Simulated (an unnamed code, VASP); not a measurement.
CaO: VASP beside the unnamed code

```
Ca O
1.0
    -0.01961    2.33995    2.33995
     2.33995   -0.01961    2.33995
     2.33995    2.33995   -0.01961
Ca O
1 1
Direct
  0.00000 0.00000 0.00000
  0.50000 0.50000 0.50000
```

Alike in both runs: task single point; functional LDA; k mesh 9 × 9 × 9; no spin polarisation.

```csv
,VASP,unnamed code
version,VASP 6.6.1,unnamed code
potentials or method,"VASP PAW LDA potentials, release 64 (Ca_sv, O)","scalar-relativistic, plane waves, PAW"
plane-wave cutoff (eV),600,420
occupations,"gaussian, width 0.01 eV",fixed
valence electrons in the cell,16,16
```

The unnamed code gave:

```
gap on the k mesh at the Fermi level (eV)                     : 3.48
least direct gap on the mesh (eV)                             : 3.84
pressure (GPa)                                                : 0.6
traceless stress, the component that is largest in VASP (GPa) : 0.66
```

Q: What did VASP give for the same quantities?

A: gap on the k mesh at the Fermi level (eV): 3.45; least direct gap on the mesh (eV): 3.82; pressure (GPa): 1.6; traceless stress, the component that is largest in VASP (GPa): 0.65.

The unnamed code warns that its potentials were made for another functional, while VASP's fit it. LDA's correlation is that of Perdew and Zunger in VASP and of Perdew and Wang (1992) in the unnamed code.

Time and hardware:

- unnamed code: 0.88 s of wall time on 4 threads of an AMD EPYC 7R43 (Zen 3), started by `dft run input.yaml --threads 4 --pin off --max-ram 10240MiB --backend cpu --events-out ev --progress --plain --runs-dir out`.

Each time is that of a single run on a shared host, so it is rough. A run may also have computed things that aren't shown. The unnamed code was a development build.
